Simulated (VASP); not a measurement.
# TaAl14N16 (a cell with a defect) in VASP: single point with LDA

Aim: the single point of TaAl14N16 (a cell with a defect) with LDA.

Everything below comes from runs of VASP 6.6.1. Logs are shortened: lines on timing, memory, paths and dates and some standing lists are left out, and cuts for length are marked.

## 1. The cell of the first run

The cell holds a defect, 31 atoms: a = 6.260 Å, b = 6.260 Å, c = 10.035 Å, α = 90.00°, β = 90.00°, γ = 120.00°.

## 2. Single point, LDA

INCAR reads:

```
SYSTEM = TaAl14N16
PREC = Accurate
ENCUT = 520
EDIFF = 1E-6
ISMEAR = -1
SIGMA = 0.01
LREAL = Auto
LASPH = .TRUE.
NELM = 120
ALGO = Normal
ISIF = 2
LWAVE = .FALSE.
LCHARG = .TRUE.
LELF = .TRUE.
LVHAR = .TRUE.
NELECT = 134.0
NBANDS = 88
GGA_COMPAT = .FALSE.
```

KPOINTS reads:

```
Automatic mesh
0
Gamma
  1 1 1
  0.25 0.25 0.25
```

POSCAR reads:

```
TaAl14N16
1.0
    6.2595139100      0.0000000600      0.0000000000
   -3.1297570100      5.4208980300      0.0000000000
    0.0000000000      0.0000000000     10.0348065900
Ta N Al
1 16 14
Direct
    0.1825189400      0.3183592300      0.4117755300
    0.3498665300      0.1508056400      0.4506376900
    0.1572328800      0.3444323500      0.2098757700
    0.3299443800      0.1707717800      0.9322789800
    0.1689335500      0.3310804300      0.6776802500
    0.3474688600      0.6818451300      0.4300532700
    0.1514452100      0.8318920000      0.1798394500
    0.3289244600      0.6633678200      0.9390142400
    0.1698297800      0.8266518600      0.6870786800
    0.8191094000      0.1532969100      0.4298874300
    0.6690800800      0.3491954800      0.1797837800
    0.8367448500      0.1712872300      0.9391835700
    0.6743560200      0.3312543500      0.6871096600
    0.8346888000      0.6659247500      0.4366740800
    0.6638117100      0.8369637200      0.1829051200
    0.8301072900      0.6705553900      0.9319036500
    0.6683059800      0.8321301700      0.6861591900
    0.3318791200      0.1687375600      0.7413379700
    0.1701153600      0.3307088400      1.0101745100
    0.3336885800      0.7038820800      0.2329441600
    0.1657523000      0.8224039200      0.4992893400
    0.3294006400      0.6545969400      0.7472382600
    0.1641288400      0.8383051000      0.9990133600
    0.7973715300      0.1672110500      0.2327920800
    0.6783859300      0.3349445700      0.4993179500
    0.8457831700      0.1710733500      0.7474563000
    0.6622915600      0.3364742400      0.9990177300
    0.8328007400      0.6679390000      0.2389774200
    0.6707700300      0.8301777200      0.4992427300
    0.8353456500      0.6655602500      0.7464864500
    0.6661720000      0.8342086400      0.9934981100
```

Potentials or basis: VASP PAW LDA potentials, release 64 (Ta_pv, N, Al).

The run is started by

```
$ cat potpaw_LDA.64/Ta_pv/POTCAR potpaw_LDA.64/N/POTCAR potpaw_LDA.64/Al/POTCAR > POTCAR
$ mpirun -np 1 vasp_std > vasp.out
```

OUTCAR:

```text
SYSTEM = TaAl14N16
   PREC = Accurate
   ENCUT = 520
   EDIFF = 1E-6
   ISMEAR = -1
   LREAL = Auto
   LASPH = .TRUE.
   NELM = 120
   ISIF = 2
   NELECT = 134.0

 ion  position               nearest neighbor table
   1  0.183  0.318  0.412-   2 1.86  10 1.98   6 1.98   3 2.05   5 2.67  24 2.77  20 2.77  21 3.18
                            25 3.18  29 3.25  29 3.25  21 3.33  25 3.33
   2  0.350  0.151  0.451-  21 1.85  25 1.85   1 1.86
   3  0.157  0.344  0.210-  20 1.96  24 1.96  19 2.01   1 2.05
   4  0.330  0.171  0.932-  19 1.90  18 1.92  27 1.92  23 1.92
   5  0.169  0.331  0.678-  18 1.88  26 1.89  22 1.89   1 2.67
   6  0.347  0.682  0.430-  21 1.88  29 1.89   1 1.98  20 1.99
   7  0.151  0.832  0.180-  20 1.77  23 1.82  28 1.83
   8  0.329  0.663  0.939-  31 1.91  22 1.93  23 1.94  19 1.94
   9  0.170  0.827  0.687-  21 1.88  22 1.90  30 1.91  18 1.93
  10  0.819  0.153  0.430-  25 1.89  29 1.89   1 1.98  24 1.99
  11  0.669  0.349  0.180-  24 1.77  27 1.82  28 1.83
  12  0.837  0.171  0.939-  31 1.91  26 1.92  27 1.94  19 1.94
  13  0.674  0.331  0.687-  25 1.88  26 1.90  30 1.91  18 1.94
  14  0.835  0.666  0.437-  29 1.89  25 1.90  21 1.90  28 1.98
  15  0.664  0.837  0.183-  24 1.87  20 1.87  31 1.90  28 1.92
  16  0.830  0.671  0.932-  30 1.86  31 1.88  23 1.93  27 1.93
  17  0.668  0.832  0.686-  29 1.88  30 1.91  22 1.94  26 1.94
  18  0.332  0.169  0.741-   5 1.88   4 1.92   9 1.93  13 1.94  22 3.05  26 3.05  21 3.07  25 3.07
[... 13 lines left out ...]
  25  0.678  0.335  0.499-   2 1.85  13 1.88  10 1.89  14 1.90  21 3.05  30 3.06  26 3.07  18 3.07
                            24 3.10  29 3.12  29 3.14  28 3.18   1 3.18  21 3.21   1 3.33
  26  0.846  0.171  0.747-   5 1.89  13 1.90  12 1.92  17 1.94  22 3.03  18 3.05  25 3.07  31 3.07
                            29 3.10  30 3.13  30 3.13  27 3.15  19 3.17  18 3.21  22 3.23
  27  0.662  0.336  0.999-  11 1.82   4 1.92  16 1.93  12 1.94  24 2.87  28 3.00  19 3.06  30 3.10
                            31 3.10  23 3.12  23 3.14  18 3.15  26 3.15  31 3.16  19 3.20
  28  0.833  0.668  0.239-   7 1.83  11 1.83  15 1.92  14 1.98  23 3.00  27 3.00  20 3.03  24 3.03
                            31 3.05  29 3.15  21 3.18  25 3.18  24 3.24  20 3.24
  29  0.671  0.830  0.499-  17 1.88  14 1.89  10 1.89   6 1.89  30 3.06  22 3.10  26 3.10  21 3.12
                            25 3.12  25 3.14  21 3.14  28 3.15  20 3.25  24 3.25   1 3.25   1 3.25
  30  0.835  0.666  0.746-  16 1.86  17 1.91  13 1.91   9 1.91  29 3.06  21 3.06  25 3.06  31 3.08
                            23 3.10  27 3.10  22 3.13  26 3.13  18 3.13  18 3.13  26 3.13  22 3.13
  31  0.666  0.834  0.993-  16 1.88  15 1.90  12 1.91   8 1.91  20 3.01  24 3.01  28 3.05  26 3.07
                            22 3.07  30 3.08  27 3.10  23 3.10  19 3.13  19 3.14  23 3.16  27 3.16

  LATTYP: Found a hexagonal cell.
 ALAT       =     6.2595139100
 C/A-ratio  =     1.6031287308

  Lattice vectors:

 A1 = (   6.2595139100,   0.0000000600,   0.0000000000)
 A2 = (  -3.1297570100,   5.4208980300,   0.0000000000)
 A3 = (   0.0000000000,   0.0000000000,  10.0348065900)

Analysis of symmetry for initial positions (statically):
=====================================================================
 Subroutine PRICEL returns:
 Original cell was already a primitive cell.

 Routine SETGRP: Setting up the symmetry group for a
 hexagonal supercell.

 Subroutine GETGRP returns: Found  1 space group operations
 (whereof  1 operations were pure point group operations)
 out of a pool of 24 trial point group operations.

The static configuration has the point symmetry C_1 .

Analysis of symmetry for dynamics (positions and initial velocities):
=====================================================================
 Subroutine PRICEL returns:
 Original cell was already a primitive cell.

 Routine SETGRP: Setting up the symmetry group for a
 hexagonal supercell.

 Subroutine GETGRP returns: Found  1 space group operations
 (whereof  1 operations were pure point group operations)
 out of a pool of 24 trial point group operations.

The dynamic configuration has the point symmetry C_1 .

 Subroutine INISYM returns: Found  1 space group operations
 (whereof  1 operations are pure point group operations),
 and found     1 'primitive' translations

----------------------------------------------------------------------------------------

                                     Primitive cell

  volume of cell :     340.5029

  direct lattice vectors                    reciprocal lattice vectors
     6.259513910  0.000000060  0.000000000     0.159756813  0.092235641  0.000000000
    -3.129757010  5.420898030  0.000000000    -0.000000002  0.184471279  0.000000000
     0.000000000  0.000000000 10.034806590     0.000000000  0.000000000  0.099653141

  length of vectors
     6.259513910  6.259513910 10.034806590     0.184471279  0.184471279  0.099653141

  position of ions in fractional coordinates (direct lattice)
     0.182518940  0.318359230  0.411775530
     0.349866530  0.150805640  0.450637690
     0.157232880  0.344432350  0.209875770
     0.329944380  0.170771780  0.932278980
     0.168933550  0.331080430  0.677680250
     0.347468860  0.681845130  0.430053270
[... 23 lines left out ...]
     0.835345650  0.665560250  0.746486450
     0.666172000  0.834208640  0.993498110

  ion indices of the primitive-cell ions
   primitive index   ion index
                 1           1
                 2           2
                 3           3
                 4           4
                 5           5
                 6           6
[... 23 lines left out ...]
                30          30
                31          31

----------------------------------------------------------------------------------------

 KPOINTS: Automatic mesh

Automatic generation of k-mesh.
 Grid dimensions read from file:
 generate k-points for:    1    1    1

 Generating k-lattice:

  Cartesian coordinates                     Fractional coordinates (reciprocal lattice)
     0.159756813  0.092235641  0.000000000     1.000000000  0.000000000  0.000000000
    -0.000000002  0.184471279  0.000000000     0.000000000  1.000000000  0.000000000
     0.000000000  0.000000000  0.099653141     0.000000000  0.000000000  1.000000000

  Length of vectors
     0.184471279  0.184471279  0.099653141

  Shift w.r.t. Gamma in fractional coordinates (k-lattice)
     0.250000000  0.250000000  0.250000000

 Subroutine IBZKPT returns following result:
 ===========================================

 Found      6 irreducible k-points:

 Following reciprocal coordinates:
            Coordinates               Weight
  0.250000  0.250000  0.250000      2.000000
 -0.250000  0.500000  0.250000      2.000000
  0.500000  0.250000  0.250000      2.000000
 -0.250000 -0.250000  0.250000      2.000000
  0.250000  0.500000  0.250000      2.000000
  0.500000 -0.250000  0.250000      2.000000
   k-points           NKPTS =      6   k-points in BZ     NKDIM =      6   number of bands    NBANDS=     88
   number of dos      NEDOS =    301   number of ions     NIONS =     31
   total plane-waves  NPLWV = 184320
   dimension x,y,z NGX =    48 NGY =   48 NGZ =   80
   dimension x,y,z NGXF=    96 NGYF=   96 NGZF=  160
   ions per type =               1  16  14
   NGX,Y,Z   is equivalent  to a cutoff of  12.75, 12.75, 13.25 a.u.
   NGXF,Y,Z  is equivalent  to a cutoff of  25.50, 25.50, 26.51 a.u.
 SYSTEM =  TaAl14N16
   PREC   = accura    normal or accurate (medium, high low for compatibility)
   ISTART =      0    job   : 0-new  1-cont  2-samecut
   ICHARG =      2    charge: 1-file 2-atom 10-const
   ISPIN  =      1    spin polarized calculation?
   LNONCOLLINEAR =      F non collinear calculations
   LSORBIT =      F    spin-orbit coupling
   LASPH  =      T    aspherical Exc in radial PAW
   ENCUT  =  520.0 eV  38.22 Ry    6.18 a.u.  11.64 11.64 18.66*2*pi/ulx,y,z
   NELM   =    120;   NELMIN=  2; NELMDL= -5     # of ELM steps
   EDIFF  = 0.1E-05   stopping-criterion for ELM
   LREAL  =      T    real-space projection
   EDIFFG = 0.1E-04   stopping-criterion for IOM
   NSW    =      0    number of steps for IOM
   IBRION =     -1    ionic relax: 0-MD 1-quasi-New 2-CG
   NFREE  =      0    steps in history (QN), initial steepest desc. (CG)
   ISIF   =      2    stress and relaxation
   ISYM   =      2    0-nonsym 1-usesym 2-fastsym
   POTIM  = 0.5000    time-step for ionic-motion
   TEBEG  =    0.0;   TEEND  =   0.0 temperature during run
   PSTRESS=    0.0 pullay stress
   NELECT =     134.0000    total number of electrons
   NUPDOWN=      -1.0000    fix difference up-down
   EMIN   =  10.00;   EMAX   =-10.00  energy-range for DOS
   EFERMI =   0.00;   METHOD = LEGACY
   ISMEAR =    -1;   SIGMA  =   0.01  broadening in eV -4-tet -1-fermi 0-gaus
   EFERMI_NEDOS =   21; number of points for ismear=-14 and -15
   IALGO  =     38    algorithm
   IMIX   =      4    mixing-type and parameters
     AMIX     =   0.40;   BMIX     =  1.00
     AMIX_MAG =   1.60;   BMIX_MAG =  1.00
  volume/ion in A,a.u.               =      10.98        74.12
  Fermi-wavevector in a.u.,A,eV,Ry     =   1.199691  2.267088 19.582308  1.439259
  Thomas-Fermi vector in A             =   2.335547
   LORBIT       =      0    0 simple, 1 ext, 2 COOP (PROOUT), +10 PAW based schemes
   GGA     = CA    functional components
   LHFCALC =     F    Hartree Fock is set to
   AEXX    =    0.0000 exact exchange contribution
   IVDW    =     0    specifies the selected vdW correction
   LEPSILON=     F    determine dielectric tensor
   LRPA    =     F    only Hartree local field effects (RPA)
 non-spin polarized calculation
  energy-cutoff  :      520.00
  volume of cell :      340.50
 maximum number of plane-waves:      9148
 NGX is ok and might be reduce to    48
   NGX = 23   NGY = 23   NGZ = 37

 number of electron     133.9999999 magnetization

 Free energy of the ion-electron system (eV)
  ---------------------------------------------------
  ext. energy  EPLUGINS =         0.00000000
  ---------------------------------------------------
  free energy    TOTEN  =      -254.28426983 eV

  energy without entropy =     -254.28426983  energy(sigma->0) =     -254.28426983

 E-fermi :   6.7375     XC(G=0): -11.1762

 val. band max:        6.4647512193   @ k =  -0.2500   0.5000   0.2500
 cond. band min:       8.1598173731   @ k =   0.2500   0.2500   0.2500
 fundamental gap:      1.6950661538
 Fermi energy:         6.7375187111

 k-point     1 :       0.2500    0.2500    0.2500
  band No.  band energies     occupation
      1     -28.8169      2.00000
      2     -28.7203      2.00000
      3     -28.4928      2.00000
      4      -9.2937      2.00000
      5      -8.7962      2.00000
      6      -8.7668      2.00000
[... 481 lines left out ...]
     78      11.6765      0.00000
     79      11.8317      0.00000
 [bands above 79 left out]

------------------------ aborting loop because EDIFF is reached ----------------------------------------

  FORCE on cell =-STRESS in cart. coord.  units (eV):
  Direction    XX          YY          ZZ          XY          YZ          ZX
  --------------------------------------------------------------------------------------
  -------------------------------------------------------------------------------------
  Total        0.0013373      0.3099570     -5.3527945      0.2069912     -1.2678607      2.1514006
  in kB        0.0062922      1.4584486    -25.1866435      0.9739612     -5.9656982     10.1230414
  external PRESSURE =      -7.9073009 kB  Pullay stress =       0.0000000 kB

 VOLUME and BASIS-vectors are now :
 -----------------------------------------------------------------------------
  energy-cutoff  :      520.00
  volume of cell :      340.50
      direct lattice vectors                 reciprocal lattice vectors
     6.259513910  0.000000060  0.000000000     0.159756813  0.092235641  0.000000000
    -3.129757010  5.420898030  0.000000000    -0.000000002  0.184471279  0.000000000
     0.000000000  0.000000000 10.034806590     0.000000000  0.000000000  0.099653141

 POSITION                                       TOTAL-FORCE (eV/Angst)
 -----------------------------------------------------------------------------------
      0.14609      1.72579      4.13209        -0.454769      0.273303     -0.207489
      1.71801      0.81750      4.52206         0.173659     -0.090391      0.411784
     -0.09379      1.86713      2.10606        -0.302691      0.144188      0.182146
      1.53082      0.92574      9.35524         0.171923     -0.106880      0.064494
      0.02124      1.79475      6.80039        -0.170259      0.121279      0.122629
      0.04098      3.69621      4.31550         0.232282     -0.334885     -0.128876
[... 23 lines left out ...]
      3.14582      3.60793      7.49085         0.107119     -0.062156      0.019286
      1.55904      4.52216      9.96956        -0.094676      0.050602      0.042899
 -----------------------------------------------------------------------------------
    total drift:                               -0.005624      0.004501      0.004083

  FREE ENERGIE OF THE ION-ELECTRON SYSTEM (eV)
  ---------------------------------------------------
  free  energy   TOTEN  =      -254.2842698253 eV

  energy  without entropy=     -254.2842698253  energy(sigma->0) =     -254.28426983
```

It took 6.7 min on 1 thread of Intel Xeon (Emerald Rapids), shared host; peak memory 0.4 GiB.

What came out:

```
Free energy   : -254.2843 eV
Largest force : 0.570 eV/Å
```

Forces in eV/Å, atoms in the order of the input:
```
Ta  -0.455  0.273 -0.207
N    0.174 -0.090  0.412
N   -0.303  0.144  0.182
N    0.172 -0.107  0.064
N   -0.170  0.121  0.123
N    0.232 -0.335 -0.129
N   -0.135 -0.131 -0.025
N    0.172 -0.041 -0.046
N   -0.167  0.077 -0.061
N    0.391 -0.029 -0.118
N    0.039  0.200 -0.013
N    0.152 -0.104 -0.058
N   -0.163  0.074 -0.062
N    0.157 -0.085 -0.060
N   -0.147  0.086 -0.209
N    0.166 -0.098  0.025
N   -0.126  0.083  0.025
Al   0.122 -0.058 -0.018
Al  -0.094  0.040 -0.012
Al   0.126 -0.148  0.084
Al  -0.080  0.278 -0.033
Al   0.093 -0.050 -0.007
Al  -0.125  0.060 -0.006
Al   0.193 -0.034  0.084
Al  -0.279 -0.074 -0.041
Al   0.083 -0.061 -0.018
Al  -0.114  0.081 -0.008
Al   0.082 -0.058  0.043
Al  -0.009 -0.003  0.026
Al   0.107 -0.062  0.019
Al  -0.095  0.051  0.043
```

Caveat: the k points lie up to 0.58 Å⁻¹ apart; the cell carries a net charge on a neutralising background, which shifts energy and pressure; the cell is charged against a uniform background, so pressure and absolute levels hang on convention; spin-orbit coupling is left out, which moves the levels of the heavy elements.
